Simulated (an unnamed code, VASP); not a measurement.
GaN: VASP beside the unnamed code

Contents of INCAR:

```
ALGO = Normal
EDIFF = 1E-6
EDIFFG = -0.002
ENCUT = 520
GGA = PE
IBRION = 2
ISIF = 2
ISMEAR = 0
LASPH = T
LCHARG = F
LREAL = F
LWAVE = F
NELM = 60
NSW = 60
PREC = Accurate
SIGMA = 0.02
```

KPOINTS

```
k-points
0
Gamma
  12 12 6
```

Contents of POSCAR:

```
GaN
1.0
    3.1516453629      0.0000000000      0.0000000000
   -1.5758226815      2.7294049480      0.0000000000
    0.0000000000      0.0000000000      5.1383203668
Ga N
2 2
Direct
    0.6666666667      0.3333333333      0.4993009300
    0.3333333333      0.6666666667      0.9993009300
    0.6666666667      0.3333333333      0.8756990700
    0.3333333333      0.6666666667      0.3756990700
```

Input for the unnamed code:

```yaml
crystal:
  lattice:
    - [3.1516453629, 0.0, 0.0]
    - [-1.5758226815, 2.729404948, 0.0]
    - [0.0, 0.0, 5.1383203668]
  atoms:
    - { symbol: Ga, position: [0.6666666667, 0.3333333333, 0.49930093] }
    - { symbol: Ga, position: [0.3333333333, 0.6666666667, 0.99930093] }
    - { symbol: "N", position: [0.6666666667, 0.3333333333, 0.87569907] }
    - { symbol: "N", position: [0.3333333333, 0.6666666667, 0.37569907] }
basis:
  ecutwfc: 420
kpoints:
  mp_grid: { grid: [12, 12, 6] }
hamiltonian:
  xc: pbe
  pseudopotentials: { kind: paw, paw: { folder: soft_1 } }
scf:
  occupations: { method: gaussian, width: 0.02 }
output:
  forces: true
  stress: true
  eigenvalues: true
relax:
  adjacent_minimum: "off"
  f_tol: 0.002
  max_steps: 40
```

Change from the starting cell: strained cell.

Alike in both runs: task relaxation of the atoms; functional PBE; k mesh 12 × 12 × 6; occupations gaussian, width 0.02 eV; no spin polarisation.

|  | VASP | unnamed code |
| --- | --- | --- |
| version | VASP 6.6.1 | unnamed code |
| potentials or method | VASP PAW PBE potentials, release 64 (Ga_d, N) | scalar-relativistic, plane waves, PAW |
| plane-wave cutoff (eV) | 520 | 420 |
| valence electrons in the cell | 36 | 36 |

VASP gave:

* gap on the k mesh at the Fermi level, each at its own relaxed structure (eV): 2.13

Task: Estimate the unnamed code's values.

Result: gap on the k mesh at the Fermi level, each at its own relaxed structure (eV): 2.12.

The unnamed code's warnings: stress scf threshold loose.

Noted on VASP's run: the relaxation stopped at its first step, so nothing moved.

Run times:

|  | VASP | unnamed code |
| --- | --- | --- |
| wall time | not given | 7.1 s |
| run on | 1 core | 2 threads |
| processor | AMD EPYC 7R13 | AMD EPYC 7R43 (Zen 3) |
| launch command | `mpirun -np 1 vasp_std > vasp.out` | `dft run input.yaml --threads 2 --pin off --max-ram 6144MiB --backend cpu --events-out ev --progress --plain --runs-dir out` |

Each run was timed once on a host shared with other jobs, which can slow it. The unnamed code's time covers its whole relaxation, of 2 steps. The unnamed code was a development build. These times show the scale of the cost.
